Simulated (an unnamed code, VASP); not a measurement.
# One calculation of InTe4, two programs

```xyz
5
Lattice="4.2395 0.0000 0.0000 0.0000 4.2395 0.0000 0.0000 0.0000 11.1401" Properties=species:S:1:pos:R:3 pbc="T T T"
In    2.1197    2.1197    5.5700
Te    2.1197    2.1197    8.9198
Te    2.1197    2.1197    2.2203
Te    0.0000    0.0000    2.9133
Te    0.0000    0.0000    8.2268
```

Alike in both runs: functional PBE; k mesh 8 × 8 × 4; occupations gaussian, width 0.1 eV; no spin polarisation.

The unnamed code relaxed the structure, and its values are those at the end. VASP's run is a single point on that final structure, the one shown.

|  | VASP | unnamed code |
| --- | --- | --- |
| version | VASP 6.6.1 | unnamed code |
| potentials or method | VASP PAW PBE potentials, release 64 (In_d, Te) | scalar-relativistic, plane waves, PAW |
| plane-wave cutoff (eV) | 520 | 420 |
| valence electrons in the cell | 37 | 77 |

```csv
,VASP,unnamed code,unnamed code less VASP
gap on the k mesh at the Fermi level (eV),none,none,-
pressure (GPa),0.0,0.0,+0.02
```

A gap of «none» marks a metal or a gap that the smearing closes. VASP's potentials hold 37 valence electrons a cell and the unnamed code's 77, so a difference there can come from the potentials and not from the codes.

Spin-orbit coupling is off throughout.

Time and hardware:

- unnamed code: 192 s of wall time on 1 thread of an Intel Xeon 6975P-C (Granite Rapids), started by `dft run input.yaml --threads 1 --pin off --max-ram 2560MiB --backend cpu --events-out ev --progress --plain --runs-dir out`.

Each time is that of a single run on a host shared with other jobs, which can slow it. The unnamed code's time covers its whole relaxation, of 16 steps. The unnamed code was a development build. These times show the scale of the cost.
